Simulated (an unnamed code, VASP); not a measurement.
Two plane-wave programs on Cs4Ti

```
Cs Ti
1.0
     7.30455    0.00000    0.00000
    -3.65228    6.32593    0.00000
     0.00000    0.00000    9.61759
Cs Ti
4 1
Cartesian
  0.0000 4.2173 7.4362
  0.0000 4.2173 2.1814
  3.6523 2.1086 2.1814
  3.6523 2.1086 7.4362
  0.0000 0.0000 0.0000
```

Alike in both runs: task relaxation of cell and atoms; functional PBE; k mesh 6 × 6 × 4; occupations gaussian, width 0.1 eV; collinear spin.

|  | VASP | unnamed code |
| --- | --- | --- |
| version | VASP 6.6.1 | unnamed code |
| potentials or method | VASP PAW PBE potentials, release 64 (Cs_sv, Ti_sv) | scalar-relativistic, plane waves, PAW |
| plane-wave cutoff (eV) | 600 | 420 |
| valence electrons in the cell | 48 | 48 |

VASP gave:

```
gap on the k mesh at the Fermi level, each at its own relaxed structure (eV)  : none
net moment per atom (μB)                                                      : 0.75
size of the moment on the site where the two differ most (μB)                 : 2.00
relaxed volume (Å³/atom)                                                      : 89.78
relaxed length of the cell vector where the two differ most in proportion (Å) : 7.337
```

**Question.** Estimate the unnamed code's values.

**Answer.** gap on the k mesh at the Fermi level, each at its own relaxed structure (eV): none; net moment per atom (μB): 0.75; size of the moment on the site where the two differ most (μB): 2.74; relaxed volume (Å³/atom): 88.97; relaxed length of the cell vector where the two differ most in proportion (Å): 7.307.

Site moments also hang on the region over which each program counts them. A gap of «none» marks a metal or a gap that the smearing closes. The unnamed code's warnings: given moment on shells.

Spin-orbit coupling is off throughout.

Time and hardware:

- unnamed code: 152 s of wall time on 1 thread of an Arm Neoverse V2, started by `dft run input.yaml --threads 1 --pin off --max-ram 2560MiB --backend cpu --events-out ev --progress --plain --runs-dir out`.

Each run was timed once on a shared host, so it is rough. The unnamed code's time covers its whole relaxation, of 3 steps. The unnamed code was a development build.
